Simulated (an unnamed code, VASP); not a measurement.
## Two plane-wave programs on BaMnGe

```
Mn Ba Ge
1.0
     4.60060    0.00000    0.00000
     0.00000    4.60060    0.00000
     0.00000    0.00000    7.91783
Mn Ba Ge
2 2 2
Direct
  0.00000 0.00000 0.00000
  0.50000 0.50000 0.00000
  0.50000 0.00000 0.66597
  0.00000 0.50000 0.33403
  0.50000 0.00000 0.19860
  0.00000 0.50000 0.80140
```

Alike in both runs: functional r2SCAN; k mesh 4 × 4 × 3; occupations fermi-dirac, width 0.054 eV; collinear spin; Hubbard terms Mn d U = 4.03 eV, J = 0.74 eV.

The unnamed code relaxed the structure, and its values are those at the end. VASP's run is a single point on that final structure, the one shown.

|  | VASP | unnamed code |
| --- | --- | --- |
| version | VASP 6.6.1 | unnamed code |
| potentials or method | VASP PAW PBE potentials, release 64 (Mn_pv, Ba_sv, Ge_d) | PAW plane waves |
| plane-wave cutoff (eV) | 520 | 500 |
| valence electrons in the cell | 74 | 78 |

|  | VASP | unnamed code | unnamed code less VASP |
| --- | --- | --- | --- |
| gap on the k mesh at the Fermi level (eV) | none | none | - |
| pressure (GPa) | 0.3 | 0.0 | -0.28 |
| rms of the force components (eV/Å) | 0.022 | 0.001 | -0.0211 |
| net moment per atom (μB) | 0.00 | 0.00 | 0.000 |
| size of the moment on the site where the two differ most (μB) | 4.54 | 4.56 | +0.020 |

VASP's potentials were made for PBE, not for r2SCAN. Site moments also hang on the region over which each program counts them. The programs project onto different local orbitals, so the same U acts differently, and such runs can settle in different states. A gap of «none» marks a metal or a gap that the smearing closes. VASP's potentials hold 74 valence electrons a cell and the unnamed code's 78, so a difference there can come from the potentials and not from the codes. The unnamed code's warnings: end state compared, filled band counts differ across k points.

Neither program's run includes spin-orbit coupling.

Run times:

|  | unnamed code | VASP |
| --- | --- | --- |
| wall time | 7.1 min | not given |
| run on | 1 thread | 1 core |
| processor | Intel Xeon Platinum 8488C (Sapphire Rapids) | Intel Xeon 8259CL |
| launch command | `dft run input.yaml --threads 1 --pin off --max-ram 2560MiB --backend cpu --events-out ev --progress --plain --runs-dir out` | `mpirun -np 1 vasp_std > vasp.out` |

Each run was timed once on a shared host, so it is rough. The unnamed code's time covers its whole relaxation, of 7 steps. The unnamed code was a development build. These times show the scale of the cost.
